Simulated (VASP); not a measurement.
# Ni2N (P4/mmm) in VASP: a series of runs

Runs on Ni2N. Level: PBE. Tasks: single point, relaxation of cell and atoms.

Program: VASP 6.6.1. These are calculated values, not measurements. Logs are shortened: lines on timing, memory, paths and dates and some standing lists are left out, and cuts for length are marked.

## 1. The cell of the first run

It takes space group P4/mmm (No. 123, tetragonal). The conventional cell has a = 3.580 Å, b = 3.580 Å, c = 2.750 Å, α = 90.00°, β = 90.00°, γ = 90.00°. Ni (site symmetry mmm) has 2 N at 1.79 Å within 2.4 Å. N (site symmetry 4/mmm) has 4 Ni at 1.79 Å within 2.4 Å.

The cell was generated, and may not be a known phase.

## 2. Single point, PBE

Input file INCAR:

```
ALGO = Normal
EDIFF = 1E-6
ENCUT = 520
GGA = PE
ISIF = 2
ISMEAR = 0
LASPH = T
LCHARG = F
LREAL = F
LWAVE = F
NBANDS = 20
NELM = 100
PREC = Accurate
SIGMA = 0.1
```

Input file KPOINTS:

```
k-points
0
Gamma
  14 14 16
```

Input file POSCAR:

```
Ni2N
1.0
    3.5803280059      0.0000000000      0.0000000000
    0.0000000000      3.5803280059      0.0000000000
    0.0000000000      0.0000000000      2.7504002199
Ni N
2 1
Direct
    0.5000000000      0.0000000000      0.0000000000
    0.0000000000      0.5000000000      0.0000000000
    0.5000000000      0.5000000000      0.0000000000
```

Potentials or basis: VASP PAW PBE potentials, release 64 (Ni, N).

The run is started by

```bash
$ cat potpaw_PBE.64/Ni/POTCAR potpaw_PBE.64/N/POTCAR > POTCAR
$ mpirun -np 1 vasp_std > vasp.out
```

OUTCAR:

```text
EDIFF = 1E-6
   ENCUT = 520
   GGA = PE
   ISIF = 2
   ISMEAR = 0
   LASPH = T
   LREAL = F
   NELM = 100
   PREC = Accurate

 ion  position               nearest neighbor table
   1  0.500  0.000  0.000-   3 1.79   3 1.79   2 2.53   2 2.53   2 2.53   2 2.53
   2  0.000  0.500  0.000-   3 1.79   3 1.79   1 2.53   1 2.53   1 2.53   1 2.53
   3  0.500  0.500  0.000-   1 1.79   2 1.79   1 1.79   2 1.79

  LATTYP: Found a simple tetragonal cell.
 ALAT       =     3.5803280059
 C/A-ratio  =     0.7681978342

  Lattice vectors:

 A1 = (   3.5803280059,   0.0000000000,   0.0000000000)
 A2 = (   0.0000000000,   3.5803280059,   0.0000000000)
 A3 = (   0.0000000000,   0.0000000000,   2.7504002199)

Analysis of symmetry for initial positions (statically):
=====================================================================
 Subroutine PRICEL returns:
 Original cell was already a primitive cell.

 Routine SETGRP: Setting up the symmetry group for a
 simple tetragonal supercell.

 Subroutine GETGRP returns: Found 16 space group operations
 (whereof 16 operations were pure point group operations)
 out of a pool of 16 trial point group operations.

The static configuration has the point symmetry D_4h.

Analysis of symmetry for dynamics (positions and initial velocities):
=====================================================================
 Subroutine PRICEL returns:
 Original cell was already a primitive cell.

 Routine SETGRP: Setting up the symmetry group for a
 simple tetragonal supercell.

 Subroutine GETGRP returns: Found 16 space group operations
 (whereof 16 operations were pure point group operations)
 out of a pool of 16 trial point group operations.

The dynamic configuration has the point symmetry D_4h.

 Subroutine INISYM returns: Found 16 space group operations
 (whereof 16 operations are pure point group operations),
 and found     1 'primitive' translations

----------------------------------------------------------------------------------------

                                     Primitive cell

  volume of cell :      35.2567

  direct lattice vectors                    reciprocal lattice vectors
[... 78 lines left out ...]
   NGXF,Y,Z  is equivalent  to a cutoff of  26.00, 26.00, 24.18 a.u.
 SYSTEM =  unknown system
   PREC   = accura    normal or accurate (medium, high low for compatibility)
   ISTART =      0    job   : 0-new  1-cont  2-samecut
   ICHARG =      2    charge: 1-file 2-atom 10-const
   ISPIN  =      1    spin polarized calculation?
   LNONCOLLINEAR =      F non collinear calculations
   LSORBIT =      F    spin-orbit coupling
   LASPH  =      T    aspherical Exc in radial PAW
   ENCUT  =  520.0 eV  38.22 Ry    6.18 a.u.   6.66  6.66  5.11*2*pi/ulx,y,z
   NELM   =    100;   NELMIN=  2; NELMDL= -5     # of ELM steps
   EDIFF  = 0.1E-05   stopping-criterion for ELM
   LREAL  =      F    real-space projection
   EDIFFG = 0.1E-04   stopping-criterion for IOM
   NSW    =      0    number of steps for IOM
   IBRION =     -1    ionic relax: 0-MD 1-quasi-New 2-CG
   NFREE  =      0    steps in history (QN), initial steepest desc. (CG)
   ISIF   =      2    stress and relaxation
   ISYM   =      2    0-nonsym 1-usesym 2-fastsym
   POTIM  = 0.5000    time-step for ionic-motion
   TEBEG  =    0.0;   TEEND  =   0.0 temperature during run
   PSTRESS=    0.0 pullay stress
   NELECT =      25.0000    total number of electrons
   NUPDOWN=      -1.0000    fix difference up-down
   EMIN   =  10.00;   EMAX   =-10.00  energy-range for DOS
   EFERMI =   0.00;   METHOD = LEGACY
   ISMEAR =     0;   SIGMA  =   0.10  broadening in eV -4-tet -1-fermi 0-gaus
   EFERMI_NEDOS =   21; number of points for ismear=-14 and -15
   IALGO  =     38    algorithm
   IMIX   =      4    mixing-type and parameters
     AMIX     =   0.40;   BMIX     =  1.00
     AMIX_MAG =   1.60;   BMIX_MAG =  1.00
  volume/ion in A,a.u.               =      11.75        79.31
  Fermi-wavevector in a.u.,A,eV,Ry     =   1.459848  2.758713 28.996143  2.131156
  Thomas-Fermi vector in A             =   2.576367
   LORBIT       =      0    0 simple, 1 ext, 2 COOP (PROOUT), +10 PAW based schemes
   GGA     = PE    functional components
   LHFCALC =     F    Hartree Fock is set to
   AEXX    =    0.0000 exact exchange contribution
   IVDW    =     0    specifies the selected vdW correction
   LEPSILON=     F    determine dielectric tensor
   LRPA    =     F    only Hartree local field effects (RPA)
 non-spin polarized calculation
 Gauss-broadening in eV      SIGMA  =   0.10
  energy-cutoff  :      520.00
  volume of cell :       35.26
 maximum number of plane-waves:       972
 NGX is ok and might be reduce to    28
   NGX = 13   NGY = 13   NGZ = 11

 number of electron      25.0000029 magnetization

 Free energy of the ion-electron system (eV)
  ---------------------------------------------------
  ext. energy  EPLUGINS =         0.00000000
  ---------------------------------------------------
  free energy    TOTEN  =       -18.21034872 eV

  energy without entropy =      -18.19416102  energy(sigma->0) =      -18.20225487

 E-fermi :   6.2398     XC(G=0): -11.6386

 val. band max:        6.2390539465   @ k =   0.2857   0.0714   0.3750
 cond. band min:       6.2401746061   @ k =   0.4286   0.0000   0.3750
 fundamental gap:      0.0011206596
 Fermi energy:         6.2398096852

 k-point     1 :       0.0000    0.0000    0.0000
  band No.  band energies     occupation
      1     -10.5495      2.00000
      2       1.3737      2.00000
      3       1.8314      2.00000
      4       1.8314      2.00000
      5       2.6904      2.00000
      6       3.6065      2.00000
[... 541 lines left out ...]
     19      21.2410      0.00000
     20      22.4687      0.00000

 [... further k-points ...]
[... 5 lines left out ...]
  --------------------------------------------------------------------------------------
  -------------------------------------------------------------------------------------
  Total        0.1352187      0.1352187     -0.0380748      0.0000000     -0.0000000      0.0000000
  in kB        6.1447735      6.1447735     -1.7302414      0.0000000     -0.0000000      0.0000000
  external PRESSURE =       3.5197686 kB  Pullay stress =       0.0000000 kB

 VOLUME and BASIS-vectors are now :
 -----------------------------------------------------------------------------
  energy-cutoff  :      520.00
  volume of cell :       35.26
      direct lattice vectors                 reciprocal lattice vectors
     3.580328006  0.000000000  0.000000000     0.279304019  0.000000000  0.000000000
     0.000000000  3.580328006  0.000000000     0.000000000  0.279304019  0.000000000
     0.000000000  0.000000000  2.750400220     0.000000000  0.000000000  0.363583450

 POSITION                                       TOTAL-FORCE (eV/Angst)
 -----------------------------------------------------------------------------------
      1.79016      0.00000      0.00000         0.000000      0.000000      0.000000
      0.00000      1.79016      0.00000         0.000000      0.000000      0.000000
      1.79016      1.79016      0.00000         0.000000      0.000000      0.000000
 -----------------------------------------------------------------------------------
    total drift:                                0.000000     -0.000000     -0.000000

  FREE ENERGIE OF THE ION-ELECTRON SYSTEM (eV)
  ---------------------------------------------------
  free  energy   TOTEN  =       -18.2103487246 eV

  energy  without entropy=      -18.1941610248  energy(sigma->0) =      -18.20225487
```

It took 73 s on 1 thread of Intel Xeon 6975P-C (Granite Rapids), shared host; peak memory 0.3 GiB.

Results:

```
Free energy            : -18.2103 eV
Pressure               : 0.4 GPa
Band gap on the k mesh : zero (an odd number of electrons rules out a gap without spin polarisation)
```

Stress tensor (GPa, compression positive):
```
 0.61  0.00  0.00
 0.00  0.61  0.00
 0.00  0.00 -0.17
```

Caveat: the run has no spin polarisation. Spin polarisation is off, so any magnetic state and its effect on volume and gap are missing.

## 3. Relaxation of cell and atoms, PBE

Input file INCAR:

```
SYSTEM = Ni2N
PREC = Accurate ; ENCUT = 600
EDIFF = 1E-6 ; ISMEAR = 0
SIGMA = 0.1 ; LREAL = .FALSE.
LASPH = .TRUE. ; NELM = 100
ALGO = Normal ; ISIF = 3
LWAVE = .FALSE. ; LCHARG = .FALSE.
GGA = PE ; IBRION = 2
NSW = 100 ; EDIFFG = -0.01
```

Input file KPOINTS:

```
Automatic mesh
0
G
  14 14 16
  0 0 0
```

Input file POSCAR:

```
Ni2N
1.0
    3.5796223286      0.0000000000      0.0000000000
    0.0000000000      3.5796223286      0.0000000000
    0.0000000000      0.0000000000      2.7492573581
Ni N
2 1
Direct
    0.5000000000      0.0000000000      0.0000000000
    0.0000000000      0.5000000000      0.0000000000
    0.5000000000      0.5000000000      0.0000000000
```

Potentials or basis: VASP PAW PBE potentials, release 64 (Ni, N).

The run is started by

```bash
$ cat potpaw_PBE.64/Ni/POTCAR potpaw_PBE.64/N/POTCAR > POTCAR
$ mpirun -np 1 vasp_std > vasp.out
```

OUTCAR:

```text
SYSTEM = Ni2N
   PREC = Accurate
   ENCUT = 600
   EDIFF = 1E-6
   ISMEAR = 0
   LREAL = .FALSE.
   LASPH = .TRUE.
   NELM = 100
   ISIF = 3
   GGA = PE
   IBRION = 2
   NSW = 100
   EDIFFG = -0.01

 ion  position               nearest neighbor table
   1  0.500  0.000  0.000-   3 1.79   3 1.79   2 2.53   2 2.53   2 2.53   2 2.53
   2  0.000  0.500  0.000-   3 1.79   3 1.79   1 2.53   1 2.53   1 2.53   1 2.53
   3  0.500  0.500  0.000-   1 1.79   2 1.79   1 1.79   2 1.79

  LATTYP: Found a simple tetragonal cell.
 ALAT       =     3.5796223286
 C/A-ratio  =     0.7680300059

  Lattice vectors:

 A1 = (   3.5796223286,   0.0000000000,   0.0000000000)
 A2 = (   0.0000000000,   3.5796223286,   0.0000000000)
 A3 = (   0.0000000000,   0.0000000000,   2.7492573581)

Analysis of symmetry for initial positions (statically):
=====================================================================
 Subroutine PRICEL returns:
 Original cell was already a primitive cell.

 Routine SETGRP: Setting up the symmetry group for a
 simple tetragonal supercell.

 Subroutine GETGRP returns: Found 16 space group operations
[... 179 lines left out ...]
  external PRESSURE =       3.6283632 kB  Pullay stress =       0.0000000 kB
[... 92 lines left out ...]
  FREE ENERGIE OF THE ION-ELECTRON SYSTEM (eV)
  ---------------------------------------------------
  free  energy   TOTEN  =       -18.2116981519 eV

  energy  without entropy=      -18.1954944537  energy(sigma->0) =      -18.20359630

[... ionic steps 4 to 7 ...]

--------------------------------------- Ionic step        8  -------------------------------------------

 number of electron      25.0000009 magnetization

------------------------ aborting loop because EDIFF is reached ----------------------------------------
[... 69 lines left out ...]
--------------------------------------- Ionic step       10  -------------------------------------------

 number of electron      25.0000011 magnetization

 Free energy of the ion-electron system (eV)
  ---------------------------------------------------
  ext. energy  EPLUGINS =         0.00000000
  ---------------------------------------------------
  free energy    TOTEN  =       -18.21188064 eV

  energy without entropy =      -18.19572942  energy(sigma->0) =      -18.20380503

 E-fermi :   6.2777     XC(G=0): -11.6608

 val. band max:        6.2763907022   @ k =   0.1429   0.1429   0.5000
 cond. band min:       6.2788361101   @ k =   0.2857   0.0714   0.5000
 fundamental gap:      0.0024454079
 Fermi energy:         6.2777172903

 k-point     1 :       0.0000    0.0000    0.0000
  band No.  band energies     occupation
      1     -10.5128      2.00000
      2       1.4029      2.00000
      3       1.8587      2.00000
      4       1.8587      2.00000
      5       2.7383      2.00000
      6       3.6355      2.00000
[... 433 lines left out ...]
      3      -0.1172      2.00000
      4       2.6171      2.00000
      5       2.8539      2.00000
      6       3.6986      2.00000
[... 8 lines left out ...]
     15      10.2258      0.00000
     16      12.1011      0.00000

 [... further k-points ...]
[... 5 lines left out ...]
  --------------------------------------------------------------------------------------
  -------------------------------------------------------------------------------------
  Total       -0.0200798     -0.0200798     -0.0200632      0.0000000      0.0000000      0.0000000
  in kB       -0.9153939     -0.9153939     -0.9146337      0.0000000      0.0000000      0.0000000
  external PRESSURE =      -0.9151405 kB  Pullay stress =       0.0000000 kB
[... 18 lines left out ...]
  FREE ENERGIE OF THE ION-ELECTRON SYSTEM (eV)
  ---------------------------------------------------
  free  energy   TOTEN  =       -18.2118806448 eV

  energy  without entropy=      -18.1957294219  energy(sigma->0) =      -18.20380503

 reached required accuracy - stopping structural energy minimisation
```

OSZICAR:

```text
N       E                     dE             d eps       ncg     rms          rms(c)
DAV:   1     0.157277992014E+03    0.15728E+03   -0.13458E+04 10376   0.221E+03
DAV:   2    -0.782793096959E+01   -0.16511E+03   -0.16067E+03 10864   0.356E+02
DAV:   3    -0.225974840231E+02   -0.14770E+02   -0.14326E+02 12264   0.121E+02
[... 76 lines left out ...]
DAV:   2    -0.182131617384E+02    0.27626E-03   -0.17267E-02 11104   0.258E+00    0.286E-01
DAV:   3    -0.182119546294E+02    0.12071E-02   -0.51425E-03 12728   0.155E+00    0.757E-02
DAV:   4    -0.182118967316E+02    0.57898E-04   -0.19900E-04 13544   0.184E-01    0.324E-02
DAV:   5    -0.182118816201E+02    0.15111E-04   -0.34672E-05 15592   0.681E-02    0.844E-03
DAV:   6    -0.182118806448E+02    0.97529E-06   -0.61730E-06 12904   0.275E-02
  10 F= -.18211881E+02 E0= -.18203805E+02  d E =-.383598E-04
```

Run time: 6.4 min. Hardware: 1 thread of Intel Xeon 6975P-C (Granite Rapids), shared host; peak memory 0.34 GiB.

Results:

- Free energy: -18.2119 eV
- Relaxed volume: 11.71 Å³/atom
- Relaxed cell: a = 3.584 Å, b = 3.584 Å, c = 2.736 Å, α = 90.00°, β = 90.00°, γ = 90.00°
- Space group after relaxing (to 0.1 Å): P4/mmm (No. 123)
- Energy gained by relaxing: 0.1 meV/atom
- Ionic steps: 10
- Pressure after relaxing: -0.1 GPa
- Band gap on the k mesh: zero (an odd number of electrons rules out a gap without spin polarisation)

Step by step:
| step | energy change (eV) | largest force (eV/Å) | pressure (GPa) | volume (Å³) |
| --- | --- | --- | --- | --- |
| 1 | 0.0000 | 0.0000 | 0.36 | 35.23 |
| 2 | 0.0001 | 0.0000 | -0.75 | 35.36 |
| 3 | -0.0001 | 0.0000 | -0.21 | 35.29 |
| 4 | -0.0001 | 0.0000 | -0.12 | 35.28 |
| 5 | -0.0001 | 0.0000 | -0.50 | 35.28 |
| 6 | 0.0000 | 0.0000 | 0.64 | 35.12 |
| 7 | -0.0002 | 0.0000 | 0.06 | 35.23 |
| 8 | -0.0003 | 0.0000 | -0.06 | 35.22 |
| 9 | -0.0003 | 0.0000 | -0.21 | 35.20 |
| 10 | -0.0003 | 0.0000 | -0.09 | 35.14 |

Final structure:
```
Ni N
1.0
     3.58423    0.00000    0.00000
     0.00000    3.58423    0.00000
     0.00000    0.00000    2.73571
Ni N
2 1
Direct
  0.50000 0.00000 0.00000
  0.00000 0.50000 0.00000
  0.50000 0.50000 0.00000
```

Levels at points of the mesh, in eV from the Fermi level:
```csv
k point,band 9,band 10,band 11,band 12,band 13,band 14,band 15,band 16
"(0.00, 0.00, 0.00)",-1.80,-1.24,-1.02,-0.76,-0.76,-0.59,2.86,7.40
"(0.50, 0.00, 0.00)",-1.67,-1.36,-0.98,-0.89,-0.11,1.10,4.04,5.56
"(0.50, 0.50, 0.00)",-1.39,-1.19,-0.56,-0.49,0.59,0.59,2.02,8.80
"(0.00, 0.00, 0.50)",-1.61,-1.24,-1.24,-0.57,-0.22,-0.22,3.56,5.87
"(0.50, 0.00, 0.50)",-1.59,-1.27,-0.51,-0.20,0.05,0.56,3.07,6.59
"(0.50, 0.50, 0.50)",-0.84,-0.39,-0.39,0.93,1.94,1.94,3.26,3.64
```

Caveat: the run has no spin polarisation.

## 4. Single point, PBE

Input file INCAR:

```
SYSTEM = Ni2N
  ALGO = Normal
  EDIFF = 1E-6
  ENCUT = 520
  GGA = PE
  ISIF = 2
  ISMEAR = 0
  LASPH = .True.
  LCHARG = .True.
  LELF = .True.
  LREAL = .False.
  LVHAR = .True.
  LWAVE = .False.
  NBANDS = 20
  NELM = 100
  PREC = Accurate
  SIGMA = 0.1
```

Input file KPOINTS:

```
k-points
0
Gamma
  6 6 6
  0 0 0
```

POSCAR is that of step 3.

The run is started by

```bash
$ cat potpaw_PBE.64/Ni/POTCAR potpaw_PBE.64/N/POTCAR > POTCAR
$ mpirun -np 1 vasp_std > vasp.out
```

Run time: 12 s. Hardware: 1 thread of Intel Xeon 6975P-C (Granite Rapids), shared host; peak memory 0.15 GiB.

Results (log left out):

```yaml
Free_energy: -18.2236 eV
Pressure: 0.2 GPa
Band_gap_on_the_k_mesh: zero (an odd number of electrons rules out a gap without spin polarisation)
```

Stress tensor (GPa, compression positive):
```
0.34 0.00 0.00
0.00 0.34 0.00
0.00 0.00 0.04
```

Levels at points of the mesh, in eV from the Fermi level:
```
           k point  band 8  band 9  band 10  band 11  band 12  band 13  band 14  band 15  band 16  band 17
(0.00, 0.00, 0.00)   -1.81   -1.81    -1.23    -1.04    -0.76    -0.76    -0.59     2.89     7.47     9.16
(0.50, 0.00, 0.00)   -2.05   -1.68    -1.36    -0.99    -0.90    -0.10     1.11     4.09     5.59     8.63
(0.50, 0.50, 0.00)   -2.05   -1.41    -1.19    -0.52    -0.49     0.60     0.60     2.04     8.84     8.84
(0.00, 0.00, 0.50)   -2.74   -1.62    -1.22    -1.22    -0.57    -0.24    -0.23     3.58     5.86     9.23
(0.50, 0.00, 0.50)   -1.97   -1.57    -1.28    -0.52    -0.18     0.06     0.54     3.09     6.63     7.91
(0.50, 0.50, 0.50)   -1.53   -0.83    -0.40    -0.40     0.97     1.94     1.94     3.23     3.68     3.68
```

Caveat: the k points lie up to 0.38 Å⁻¹ apart, too coarse for converged energies and pressures of a metal; the run has no spin polarisation.

## 5. Summary

```csv
task,cell,k mesh,cutoff (eV),gap on the mesh (eV),pressure (GPa)
single point,"a = 3.580, b = 3.580, c = 2.750 Å, 3 atoms",14 × 14 × 16,520,none,0.4
relaxation of cell and atoms,"relaxed from a = 3.580, b = 3.580, c = 2.749 Å, 3 atoms",14 × 14 × 16,600,none,-0.1
single point,"a = 3.580, b = 3.580, c = 2.749 Å, 3 atoms",6 × 6 × 6,520,none,0.2
```

Alike in all rows: level PBE; potentials or basis VASP PAW PBE potentials, release 64 (Ni, N); no spin polarisation; smearing gaussian 0.1 eV.

Caveats: some runs use coarse meshes; the run has no spin polarisation.

Absolute energies hang on the potentials; compare differences alone.

The gap in the log of VASP goes by the Fermi energy; the results here count the filled bands.